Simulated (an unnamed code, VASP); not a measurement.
**Pb2O: VASP beside the unnamed code**

```
Pb O
1.0
     5.38000    0.00000    0.00000
     0.00000    5.38000    0.00000
     0.00000    0.00000    5.38000
Pb O
4 2
Cartesian
  1.3450 1.3450 1.3450
  4.0350 4.0350 1.3450
  1.3450 4.0350 4.0350
  4.0350 1.3450 4.0350
  0.0000 0.0000 0.0000
  2.6900 2.6900 2.6900
```

Alike in both runs: functional PBEsol; k mesh 6 × 6 × 6; occupations fermi-dirac, width 0.1 eV; no spin polarisation.

The unnamed code relaxed the structure, and its values are those at the end. VASP's run is a single point on that final structure, the one shown.

|  | VASP | unnamed code |
| --- | --- | --- |
| version | VASP 6.6.1 | unnamed code |
| potentials or method | VASP PAW PBE potentials, release 64 (Pb_d, O) | PAW plane waves |
| plane-wave cutoff (eV) | 520 | 420 |
| valence electrons in the cell | 68 | 68 |

```tsv
	VASP	unnamed code	unnamed code less VASP
gap on the k mesh at the Fermi level (eV)	none	none	-
pressure (GPa)	0.0	0.0	+0.01
```

VASP's potentials were made for PBE, not for PBEsol, and the unnamed code warns of the same on its side. A gap of «none» marks a metal or a gap that the smearing closes. With one functional, cell and mesh, what is left measures potentials, basis and numerics.

Neither program's run includes spin-orbit coupling.

Run times:

|  | VASP | unnamed code |
| --- | --- | --- |
| wall time | not given | 3.1 s |
| run on | 1 core | 2 threads |
| processor | AMD EPYC 9R45 (Zen 5) | AMD EPYC 9R45 (Zen 5) |
| launch command | `mpirun -np 1 vasp_std > vasp.out` | `dft run input.yaml --threads 2 --pin off --max-ram 5632MiB --backend cpu --events-out ev --progress --plain --runs-dir out` |

Each run was timed once on a shared host, so it is rough. The unnamed code's time covers its whole relaxation, of 2 steps. The unnamed code was a development build.
